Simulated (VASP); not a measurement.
# WCl2F4 (P1) in VASP: relaxation of cell and atoms with PBE

Aim: the relaxation of cell and atoms of WCl2F4 with PBE.

Everything below comes from runs of VASP 6.6.1. Logs are shortened: lines on timing, memory, paths and dates and some standing lists are left out, and cuts for length are marked.

**1. The cell of the first run**

The typed cell holds 7 atoms: a = 6.246 Å, b = 6.171 Å, c = 6.706 Å, α = 119.40°, β = 117.70°, γ = 88.67°.

**2. Relaxation of cell and atoms, PBE**

Input file INCAR:

```
SYSTEM = WCl2F4
ALGO = Normal
EDIFF = 1E-6
EDIFFG = -0.025
ENCUT = 600
GGA = PE
IBRION = 2
ISIF = 3
ISMEAR = 0
LASPH = .True.
LCHARG = .False.
LREAL = .False.
LWAVE = .False.
NELM = 80
NSW = 80
PREC = Accurate
SIGMA = 0.1
```

Input file KPOINTS:

```
k-points
0
Gamma
  4 4 4
  0 0 0
```

Input file POSCAR:

```
WCl2F4
1.0
    6.2458571367      0.0725751367      0.0483029209
    0.0725751367      6.1699593236     -0.0821556751
   -3.1190531862     -3.1895780952      5.0074725810
W Cl F
1 2 4
Direct
    0.0048205316      0.0121743807     -0.0052547716
    0.7701309897      0.7800067394      0.5549907565
    0.2261796516      0.2301431619      0.4687077257
    0.2085939353      0.7752947293     -0.0014630514
    0.7891653855      0.2160460196     -0.0024940722
    0.2336369486      0.2081899545      0.9991996759
    0.7674725577      0.7781450146     -0.0136862628
```

Potentials or basis: VASP PAW PBE potentials, release 64 (W_sv, Cl, F).

Started as:

```sh
$ cat potpaw_PBE.64/W_sv/POTCAR potpaw_PBE.64/Cl/POTCAR potpaw_PBE.64/F/POTCAR > POTCAR
$ mpirun -np 1 vasp_std > vasp.out
```

OUTCAR:

```text
SYSTEM = WCl2F4
   EDIFF = 1E-6
   EDIFFG = -0.025
   ENCUT = 600
   GGA = PE
   IBRION = 2
   ISIF = 3
   ISMEAR = 0
   LASPH = .True.
   LREAL = .False.
   NELM = 80
   NSW = 80
   PREC = Accurate

 ion  position               nearest neighbor table
   1  0.005  0.012  0.995-   5 1.82   6 1.87   4 1.92   7 2.06   2 2.20   3 2.37
   2  0.770  0.780  0.555-   1 2.20
   3  0.226  0.230  0.469-   1 2.37
   4  0.209  0.775  0.999-   1 1.92
   5  0.789  0.216  0.998-   1 1.82
   6  0.234  0.208  0.999-   1 1.87
   7  0.767  0.778  0.986-   1 2.06

  LATTYP: Found a triclinic cell.
 ALAT       =     6.7064657498
 B/A-ratio  =     1.3244191110
 C/A-ratio  =     0.9711898814
 COS(alpha) =     0.0140111111
 COS(beta)  =     0.5645341133
 COS(gamma) =     0.6679443444

  Lattice vectors:

 A1 = (   3.1190531862,   3.1895780952,  -5.0074725810)
 A2 = (   6.3184322734,   6.2425344603,  -0.0338527542)
 A3 = (   3.0464780495,  -2.9803812284,  -4.9253169059)

Analysis of symmetry for initial positions (statically):
=====================================================================
 Subroutine PRICEL returns:
 Original cell was already a primitive cell.

 Routine SETGRP: Setting up the symmetry group for a
 triclinic supercell.

 Subroutine GETGRP returns: Found  1 space group operations
 (whereof  1 operations were pure point group operations)
 out of a pool of  2 trial point group operations.

The static configuration has the point symmetry C_1 .

Analysis of symmetry for dynamics (positions and initial velocities):
=====================================================================
 Subroutine PRICEL returns:
 Original cell was already a primitive cell.

 Routine SETGRP: Setting up the symmetry group for a
 triclinic supercell.

 Subroutine GETGRP returns: Found  1 space group operations
 (whereof  1 operations were pure point group operations)
 out of a pool of  2 trial point group operations.

The dynamic configuration has the point symmetry C_1 .

 Subroutine INISYM returns: Found  1 space group operations
 (whereof  1 operations are pure point group operations),
 and found     1 'primitive' translations

----------------------------------------------------------------------------------------

                                     Primitive cell

  volume of cell :     192.2453

  direct lattice vectors                    reciprocal lattice vectors
     6.245857137  0.072575137  0.048302921     0.159347757 -0.000557465  0.098899404
     0.072575137  6.169959324 -0.082155675    -0.002691790  0.163471434  0.102448703
    -3.119053186 -3.189578095  5.007472581    -0.001581258  0.002687390  0.200428379

  length of vectors
     6.246465536  6.170933054  6.706465750     0.187544956  0.192940126  0.200452632

  position of ions in fractional coordinates (direct lattice)
     0.004820532  0.012174381  0.994745228
     0.770130990  0.780006739  0.554990756
     0.226179652  0.230143162  0.468707726
     0.208593935  0.775294729  0.998536949
     0.789165385  0.216046020  0.997505928
     0.233636949  0.208189954  0.999199676
     0.767472558  0.778145015  0.986313737

  ion indices of the primitive-cell ions
   primitive index   ion index
                 1           1
                 2           2
                 3           3
                 4           4
                 5           5
                 6           6
                 7           7

----------------------------------------------------------------------------------------

 KPOINTS: k-points

Automatic generation of k-mesh.
 Grid dimensions read from file:
 generate k-points for:    4    4    4

 Generating k-lattice:

  Cartesian coordinates                     Fractional coordinates (reciprocal lattice)
     0.039836939 -0.000139366  0.024724851     0.250000000  0.000000000  0.000000000
    -0.000672947  0.040867859  0.025612176    -0.000000000  0.250000000  0.000000000
    -0.000395315  0.000671848  0.050107095     0.000000000  0.000000000  0.250000000

  Length of vectors
     0.046886239  0.048235032  0.050113158

  Shift w.r.t. Gamma in fractional coordinates (k-lattice)
     0.000000000  0.000000000  0.000000000

 Subroutine IBZKPT returns following result:
 ===========================================

 Found     36 irreducible k-points:

 Following reciprocal coordinates:
            Coordinates               Weight
  0.000000  0.000000  0.000000      1.000000
  0.250000 -0.000000  0.000000      2.000000
  0.500000 -0.000000  0.000000      1.000000
 -0.000000  0.250000  0.000000      2.000000
  0.250000  0.250000  0.000000      2.000000
  0.500000  0.250000  0.000000      2.000000
[... 16 lines left out ...]
  0.000000 -0.250000  0.250000      2.000000
  0.250000 -0.250000  0.250000      2.000000
 [... further k-points ...]
   k-points           NKPTS =     36   k-points in BZ     NKDIM =     36   number of bands    NBANDS=     33
   number of dos      NEDOS =    301   number of ions     NIONS =      7
   total plane-waves  NPLWV = 135000
   dimension x,y,z NGX =    50 NGY =   50 NGZ =   54
   dimension x,y,z NGXF=   100 NGYF=  100 NGZF=  108
   ions per type =               1   2   4
   NGX,Y,Z   is equivalent  to a cutoff of  13.31, 13.47, 13.39 a.u.
   NGXF,Y,Z  is equivalent  to a cutoff of  26.61, 26.94, 26.77 a.u.
 SYSTEM =  WCl2F4
   PREC   = accura    normal or accurate (medium, high low for compatibility)
   ISTART =      0    job   : 0-new  1-cont  2-samecut
   ICHARG =      2    charge: 1-file 2-atom 10-const
   ISPIN  =      1    spin polarized calculation?
   LNONCOLLINEAR =      F non collinear calculations
   LSORBIT =      F    spin-orbit coupling
   LASPH  =      T    aspherical Exc in radial PAW
   ENCUT  =  600.0 eV  44.10 Ry    6.64 a.u.  12.48 12.32 13.39*2*pi/ulx,y,z
   NELM   =     80;   NELMIN=  2; NELMDL= -5     # of ELM steps
   EDIFF  = 0.1E-05   stopping-criterion for ELM
   LREAL  =      F    real-space projection
   EDIFFG = -.3E-01   stopping-criterion for IOM
   NSW    =     80    number of steps for IOM
   IBRION =      2    ionic relax: 0-MD 1-quasi-New 2-CG
   NFREE  =      1    steps in history (QN), initial steepest desc. (CG)
   ISIF   =      3    stress and relaxation
   ISYM   =      2    0-nonsym 1-usesym 2-fastsym
   POTIM  = 0.5000    time-step for ionic-motion
   TEBEG  =    0.0;   TEEND  =   0.0 temperature during run
   PSTRESS=    0.0 pullay stress
   NELECT =      56.0000    total number of electrons
   NUPDOWN=      -1.0000    fix difference up-down
   EMIN   =  10.00;   EMAX   =-10.00  energy-range for DOS
   EFERMI =   0.00;   METHOD = LEGACY
   ISMEAR =     0;   SIGMA  =   0.10  broadening in eV -4-tet -1-fermi 0-gaus
   EFERMI_NEDOS =   21; number of points for ismear=-14 and -15
   IALGO  =     38    algorithm
   IMIX   =      4    mixing-type and parameters
     AMIX     =   0.40;   BMIX     =  1.00
     AMIX_MAG =   1.60;   BMIX_MAG =  1.00
  volume/ion in A,a.u.               =      27.46       185.33
  Fermi-wavevector in a.u.,A,eV,Ry     =   1.085223  2.050774 16.023698  1.177709
  Thomas-Fermi vector in A             =   2.221331
   LORBIT       =      0    0 simple, 1 ext, 2 COOP (PROOUT), +10 PAW based schemes
   GGA     = PE    functional components
   LHFCALC =     F    Hartree Fock is set to
   AEXX    =    0.0000 exact exchange contribution
   IVDW    =     0    specifies the selected vdW correction
   LEPSILON=     F    determine dielectric tensor
   LRPA    =     F    only Hartree local field effects (RPA)
 conjugate gradient relaxation of ions
 non-spin polarized calculation
 Gauss-broadening in eV      SIGMA  =   0.10
  energy-cutoff  :      600.00
  volume of cell :      192.25
 maximum number of plane-waves:      6435
 NGX is ok and might be reduce to    50

--------------------------------------- Ionic step        1  -------------------------------------------

 number of electron      56.0000004 magnetization

 Free energy of the ion-electron system (eV)
  ---------------------------------------------------
  ext. energy  EPLUGINS =         0.00000000
  ---------------------------------------------------
  free energy    TOTEN  =       -37.86995611 eV

  energy without entropy =      -37.86995611  energy(sigma->0) =      -37.86995611

------------------------ aborting loop because EDIFF is reached ----------------------------------------

  FORCE on cell =-STRESS in cart. coord.  units (eV):
  Direction    XX          YY          ZZ          XY          YZ          ZX
  --------------------------------------------------------------------------------------
  -------------------------------------------------------------------------------------
  Total       -3.6632776     -3.0494085     -0.1065048     -3.4300946      0.7658370     -0.5865244
  in kB      -30.5298483    -25.4138477     -0.8876138    -28.5864953      6.3825049     -4.8881093
  external PRESSURE =     -18.9437699 kB  Pullay stress =       0.0000000 kB
[... 104 lines left out ...]
  FREE ENERGIE OF THE ION-ELECTRON SYSTEM (eV)
  ---------------------------------------------------
  free  energy   TOTEN  =       -38.3163764030 eV

  energy  without entropy=      -38.3163764030  energy(sigma->0) =      -38.31637640

[... ionic steps 4 to 31 ...]

--------------------------------------- Ionic step       32  -------------------------------------------

 number of electron      56.0000006 magnetization

------------------------ aborting loop because EDIFF is reached ----------------------------------------

  FORCE on cell =-STRESS in cart. coord.  units (eV):
  Direction    XX          YY          ZZ          XY          YZ          ZX
  --------------------------------------------------------------------------------------
  -------------------------------------------------------------------------------------
  Total       -0.0136313     -0.0395383      0.1172622     -0.0022429      0.0061292     -0.0261910
  in kB       -0.1247006     -0.3617022      1.0727309     -0.0205184      0.0560704     -0.2395992
  external PRESSURE =       0.1954427 kB  Pullay stress =       0.0000000 kB
[... 67 lines left out ...]
  energy  without entropy=      -38.4143321628  energy(sigma->0) =      -38.41433216

--------------------------------------- Ionic step       34  -------------------------------------------

 number of electron      56.0000006 magnetization

 Free energy of the ion-electron system (eV)
  ---------------------------------------------------
  ext. energy  EPLUGINS =         0.00000000
  ---------------------------------------------------
  free energy    TOTEN  =       -38.41443634 eV

  energy without entropy =      -38.41443634  energy(sigma->0) =      -38.41443634

 E-fermi :  -2.7267     XC(G=0):  -7.1021

 val. band max:       -3.3188712377   @ k =   0.5000   0.5000   0.0000
 cond. band min:      -0.4358665239   @ k =   0.5000   0.5000   0.0000
 fundamental gap:      2.8830047138
 Fermi energy:        -2.7267445419

 k-point     1 :       0.0000    0.0000    0.0000
  band No.  band energies     occupation
      1     -78.2381      2.00000
      2     -42.4908      2.00000
      3     -42.4908      2.00000
      4     -42.2031      2.00000
      5     -25.2611      2.00000
      6     -25.0944      2.00000
[... 853 lines left out ...]
     32       3.2605      0.00000
     33       5.0130      0.00000

 [... further k-points ...]
[... 5 lines left out ...]
  --------------------------------------------------------------------------------------
  -------------------------------------------------------------------------------------
  Total        0.0149311     -0.0072486      0.0202553      0.0047392      0.0094521     -0.0253980
  in kB        0.1367420     -0.0663840      0.1855016      0.0434028      0.0865639     -0.2325995
  external PRESSURE =       0.0852865 kB  Pullay stress =       0.0000000 kB
[... 22 lines left out ...]
  FREE ENERGIE OF THE ION-ELECTRON SYSTEM (eV)
  ---------------------------------------------------
  free  energy   TOTEN  =       -38.4144363421 eV

  energy  without entropy=      -38.4144363421  energy(sigma->0) =      -38.41443634

 reached required accuracy - stopping structural energy minimisation
```

It took 53 min on 1 thread of Intel Xeon 6975P-C (Granite Rapids), shared host; peak memory 0.59 GiB.

What came out:

```yaml
Free_energy: -38.4144 eV
Relaxed_volume: 24.99 Å³/atom
Relaxed_cell: a = 5.964 Å, b = 5.975 Å, c = 6.485 Å, α = 117.70°, β = 117.24°, γ = 90.19°
Space_group_after_relaxing_to_0.1_Å: I4/m (No. 87)
Energy_gained_by_relaxing: 77.8 meV/atom
Ionic_steps: 34
Pressure_after_relaxing: 0.0 GPa
Largest_force_after_relaxing: 0.023 eV/Å
Band_gap_on_the_k_mesh: 2.88 eV
```

Forces in eV/Å, atoms in the order of the input:
```
W   -0.005  0.013  0.017
Cl  -0.001  0.006 -0.003
Cl  -0.010  0.002 -0.003
F    0.019 -0.014  0.003
F   -0.002  0.010  0.009
F    0.014 -0.001 -0.017
F   -0.015 -0.016 -0.005
```

The path:
```
step  energy change (eV)  largest force (eV/Å)  pressure (GPa)  volume (Å³)
   1              0.0000                4.3352           -1.89       192.25
   2              0.5198               10.0510            5.21       183.20
   3             -0.4464                1.9472           -0.42       188.17
   4             -0.2958                4.1355            1.86       185.18
   5             -0.5009                0.5711            0.11       187.13
   6             -0.5117                1.0140           -0.24       187.35
   7             -0.5137                0.6306           -0.16       187.29
   8             -0.5279                0.3370           -0.20       186.97
   9             -0.5309                0.3347           -0.23       186.74
  10             -0.5329                0.3121            0.07       185.85
  11             -0.5339                0.1488           -0.03       186.17
  12             -0.5353                0.1197           -0.05       185.88
  13             -0.5354                0.1951           -0.06       185.77
  14             -0.5363                0.1335           -0.08       185.54
  15             -0.5372                0.1210           -0.11       185.04
  16             -0.5376                0.0551           -0.06       184.74
  17             -0.5376                0.0945           -0.04       184.55
  18             -0.5381                0.0785           -0.03       184.24
  19             -0.5386                0.1278           -0.04       183.47
  20             -0.5390                0.1124           -0.07       183.23
  21             -0.5400                0.1030           -0.12       182.53
  22             -0.5407                0.2157           -0.23       181.12
  23             -0.5411                0.1953           -0.24       180.81
  24             -0.5419                0.1360           -0.16       179.88
  25             -0.5425                0.1328           -0.03       178.02
  26             -0.5428                0.1103           -0.01       177.74
  27             -0.5433                0.1047            0.05       176.90
  28             -0.5436                0.0588            0.00       176.64
  29             -0.5437                0.0866           -0.06       176.38
  30             -0.5440                0.0649           -0.06       176.13
  31             -0.5442                0.0592           -0.07       175.57
  32             -0.5444                0.0295            0.02       175.14
  33             -0.5444                0.0317            0.03       175.09
  34             -0.5445                0.0234            0.01       174.94
```

Final structure:
```
CELL_PARAMETERS angstrom
5.96447 -0.01054 0.00189
-0.00940 5.97512 -0.02212
-2.97478 -3.00134 4.91908
ATOMIC_POSITIONS crystal
W 0.99994 0.99996 0.99983
Cl 0.77033 0.76924 0.53458
Cl 0.23180 0.22965 0.46530
F 0.21149 0.76886 0.99633
F 0.78656 0.22940 0.00146
F 0.23252 0.21824 0.00640
F 0.76737 0.78465 0.99609
```

Caveat: spin-orbit coupling is left out, which moves the levels of the heavy elements. A k mesh can miss the band edges.
